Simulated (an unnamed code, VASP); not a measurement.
# Two plane-wave programs on Ni

```xyz
1
Lattice="0.0000 1.7104 1.7104 1.7104 0.0000 1.7104 1.7104 1.7104 0.0000" Properties=species:S:1:pos:R:3 pbc="T T T"
Ni    0.0000    0.0000    0.0000
```

Alike in both runs: task single point; functional LDA; k mesh 3 × 3 × 3; occupations fermi-dirac, width 0.1 eV; no spin polarisation.

```csv
,VASP,unnamed code
version,VASP 6.6.1,unnamed code
potentials or method,"VASP PAW LDA potentials, release 64 (Ni), cutoff 600 eV","plane waves (420 eV) with PAW, scalar-relativistic"
valence electrons in the cell,10,18
```

```csv
,VASP,unnamed code,unnamed code less VASP
pressure (GPa),10.9,11.1,+0.20
```

LDA's correlation is that of Perdew and Zunger in VASP and of Perdew and Wang (1992) in the unnamed code. VASP's potentials hold 10 valence electrons a cell and the unnamed code's 18, so a difference there can come from the potentials and not from the codes.

The k mesh is coarse, so the values compare programs but aren't converged.

Run times:

- unnamed code: 0.35 s of wall time on 2 threads of an Arm Neoverse V1, started by `dft run input.yaml --threads 2 --pin off --max-ram 5120MiB --backend cpu --events-out ev --progress --plain --runs-dir out`.

Each time is that of a single run on a shared host, so it is rough. A run may also have computed things that aren't shown. The unnamed code was a development build.
